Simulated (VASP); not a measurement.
# Si in VASP: a series of runs, part 2 of 2

VASP 6.6.1. The steps go on from the part before.

### Step 5. Single point, PBE

Input file INCAR:

```
ALGO = Normal
DIPOL = 0.5 0.5 0.500
EDIFF = 1E-7
ENCUT = 520
GGA = PE
IDIPOL = 3
ISIF = 2
ISMEAR = 0
LASPH = T
LCHARG = F
LDIPOL = T
LREAL = F
LWAVE = F
NBANDS = 11
NELM = 80
PREC = Accurate
SIGMA = 0.1
```

Input file KPOINTS:

```
k-points
0
Gamma
  15 15 1
```

Input file POSCAR:

```
Si
1.0
    3.8130000000      0.0000000000      0.0000000000
   -1.9065000000      3.3021548646      0.0000000000
    0.0000000000      0.0000000000     28.0000000000
Si
2
Direct
    0.3333333333      0.6666666667      0.5025535714
    0.6666666667      0.3333333333      0.4974464286
```

Potentials or basis: VASP PAW PBE potentials, release 64 (Si).

Run with:

```bash
$ cat potpaw_PBE.64/Si/POTCAR > POTCAR
$ mpirun -np 1 vasp_std > vasp.out
```

OUTCAR:

```text
EDIFF = 1E-7
   ENCUT = 520
   GGA = PE
   ISIF = 2
   ISMEAR = 0
   LASPH = T
   LREAL = F
   NELM = 80
   PREC = Accurate

 ion  position               nearest neighbor table
   1  0.333  0.667  0.503-   2 2.21   2 2.21   2 2.21
   2  0.667  0.333  0.497-   1 2.21   1 2.21   1 2.21

  LATTYP: Found a hexagonal cell.
 ALAT       =     3.8130000000
 C/A-ratio  =     7.3432992394

  Lattice vectors:

 A1 = (   3.8130000000,   0.0000000000,   0.0000000000)
 A2 = (  -1.9065000000,   3.3021548646,   0.0000000000)
 A3 = (   0.0000000000,   0.0000000000,  28.0000000000)

Analysis of symmetry for initial positions (statically):
=====================================================================
 Subroutine PRICEL returns:
 Original cell was already a primitive cell.

 Routine SETGRP: Setting up the symmetry group for a
 hexagonal supercell.

 Subroutine GETGRP returns: Found 12 space group operations
 (whereof 12 operations were pure point group operations)
 out of a pool of 24 trial point group operations.

The static configuration has the point symmetry D_3d.

Analysis of symmetry for dynamics (positions and initial velocities):
=====================================================================
 Subroutine PRICEL returns:
 Original cell was already a primitive cell.

 Routine SETGRP: Setting up the symmetry group for a
 hexagonal supercell.

 Subroutine GETGRP returns: Found 12 space group operations
 (whereof 12 operations were pure point group operations)
 out of a pool of 24 trial point group operations.

The dynamic configuration has the point symmetry D_3d.

 Subroutine INISYM returns: Found 12 space group operations
 (whereof 12 operations are pure point group operations),
 and found     1 'primitive' translations

----------------------------------------------------------------------------------------

                                     Primitive cell

  volume of cell :     352.5513

  direct lattice vectors                    reciprocal lattice vectors
     3.813000000  0.000000000  0.000000000     0.262260687  0.151416278  0.000000000
[... 127 lines left out ...]

 dipolmoment           0.000000      0.000000     -0.000000 electrons x Angstroem

 Free energy of the ion-electron system (eV)
  ---------------------------------------------------
  ext. energy  EPLUGINS =         0.00000000
  ---------------------------------------------------
  free energy    TOTEN  =        -9.48767436 eV

  energy without entropy =       -9.48667136  energy(sigma->0) =       -9.48717286

 E-fermi :  -3.3397     XC(G=0):  -1.5382

 val. band max:       -3.3396720853   @ k =   0.3333   0.3333   0.0000
 cond. band min:      -3.3396720828   @ k =   0.3333   0.3333   0.0000
 fundamental gap:      0.0000000025
 Fermi energy:        -3.3396720843

 k-point     1 :       0.0000    0.0000    0.0000
  band No.  band energies     occupation
      1     -14.9448      2.00000
      2      -6.6082      2.00000
      3      -5.0344      2.00000
      4      -5.0344      2.00000
      5      -1.3044      0.00000
      6      -0.6482      0.00000
      7      -0.6482      0.00000
      8      -0.3701      0.00000
      9       0.9586      0.00000
     10       1.2566      0.00000
     11       1.6939      0.00000
[... 309 lines left out ...]
 k-point    24 :       0.4000    0.2000    0.0000
  band No.  band energies     occupation
      1     -12.2485      2.00000
      2     -11.0432      2.00000
      3      -7.8071      2.00000
      4      -3.9953      2.00000
      5      -2.7902      0.00000
      6      -0.1828      0.00000
      7       1.2896      0.00000
      8       2.8423      0.00000
      9       3.1841      0.00000
     10       4.5187      0.00000
     11       4.7415      0.00000

 [... further k-points ...]

------------------------ aborting loop because EDIFF is reached ----------------------------------------

 vacuum level on the upper side and lower side of the slab       (xc-potential included)        -0.017        -0.017

  FORCE on cell =-STRESS in cart. coord.  units (eV):
  Direction    XX          YY          ZZ          XY          YZ          ZX
  --------------------------------------------------------------------------------------
  -------------------------------------------------------------------------------------
  Total        2.2904105      2.2904105      0.0203034      0.0000000      0.0000000      0.0000000
  in kB       10.4088231     10.4088231      0.0922694      0.0000000      0.0000000      0.0000000
  external PRESSURE =       6.9699719 kB  Pullay stress =       0.0000000 kB

 VOLUME and BASIS-vectors are now :
 -----------------------------------------------------------------------------
  energy-cutoff  :      520.00
  volume of cell :      352.55
      direct lattice vectors                 reciprocal lattice vectors
     3.813000000  0.000000000  0.000000000     0.262260687  0.151416278  0.000000000
    -1.906500000  3.302154865  0.000000000     0.000000000  0.302832557  0.000000000
     0.000000000  0.000000000 28.000000000     0.000000000  0.000000000  0.035714286

 POSITION                                       TOTAL-FORCE (eV/Angst)
 -----------------------------------------------------------------------------------
     -0.00000      2.20144     14.07150        -0.000000      0.000000      0.167535
      1.90650      1.10072     13.92850         0.000000     -0.000000     -0.167535
 -----------------------------------------------------------------------------------
    total drift:                                0.000000     -0.000000     -0.000000

  FREE ENERGIE OF THE ION-ELECTRON SYSTEM (eV)
  ---------------------------------------------------
  free  energy   TOTEN  =        -9.4876743625 eV

  energy  without entropy=       -9.4866713588  energy(sigma->0) =       -9.48717286

 vacuum level on the upper side and lower side of the slab         1.200         1.200
```

It took 82 s on 1 thread of AMD EPYC 9R45 (Zen 5), shared host; peak memory 0.4 GiB.

What came out:

```
Free energy            : -9.4877 eV
Largest force          : 0.168 eV/Å
Band gap on the k mesh : zero (filled and empty bands touch)
```

Forces in eV/Å, atoms in the order of the input:
```
Si   0.000  0.000  0.168
Si   0.000  0.000 -0.168
```

### Step 6. Single point, PBE

Input file INCAR:

```
SYSTEM = Si
  PREC = Accurate
  ENCUT = 520
  EDIFF = 1E-6
  ISMEAR = 0
  SIGMA = 0.1
  LREAL = .False.
  LASPH = .True.
  NELM = 80
  ALGO = Normal
  ISIF = 2
  LWAVE = .False.
  LCHARG = .True.
  LDIPOL = .True.
  IDIPOL = 3
  DIPOL = 0.5 0.5 0.500
  GGA = PE
  LELF = .True.
  LVHAR = .True.
  LVACPOTAV = .True.
  NBANDS = 11
```

Input file KPOINTS:

```
Automatic mesh
0
Gamma
  15 15 1
  0 0 0
```

Input file POSCAR:

```
Si
1.0
    3.8130000000      0.0000000000      0.0000000000
   -1.9065000000      3.3021548646      0.0000000000
    0.0000000000      0.0000000000     28.0000000000
Si
2
Direct
    0.3333333333      0.6666666667      0.5076607143
    0.6666666667      0.3333333333      0.4923392857
```

Potentials or basis: VASP PAW PBE potentials, release 64 (Si).

Run with:

```bash
$ cat potpaw_PBE.64/Si/POTCAR > POTCAR
$ mpirun -np 1 vasp_std > vasp.out
```

Wall time 70 s (1 thread of AMD EPYC 9R45 (Zen 5), shared host); peak memory 0.4 GiB.

The run converged. Its results:

```yaml
Free_energy: -9.5484 eV
Largest_force: 0.142 eV/Å
Band_gap_on_the_k_mesh: zero (filled and empty bands touch)
```

Forces on the atoms (eV/Å):
```
Si   0.000  0.000  0.142
Si   0.000  0.000 -0.142
```

Levels at points of the mesh, in eV from the Fermi level:
```csv
k point,band 1,band 2,band 3,band 4,band 5,band 6,band 7,band 8
"(0.00, 0.00, 0.00)",-11.29,-3.27,-1.26,-1.26,2.25,2.58,3.02,3.02
```

### Step 7. Summary

| cell | gap on the mesh (eV) | largest force (eV/Å) |
| --- | --- | --- |
| as given, atomic positions A | none | 0.24 |
| as given, atomic positions B | none | 0.18 |
| as given, atomic positions C | none | 1.42 |
| as given, atomic positions D | none | 0.17 |
| as given, atomic positions E | none | 0.14 |

Alike in all rows: task single point; level PBE; potentials or basis VASP PAW PBE potentials, release 64 (Si); no spin polarisation; k mesh 15 × 15 × 1; cutoff (eV) 520; smearing gaussian 0.1 eV.

Absolute energies hang on the potentials; compare differences alone.

The gap in the log of VASP goes by the Fermi energy; the results here count the filled bands.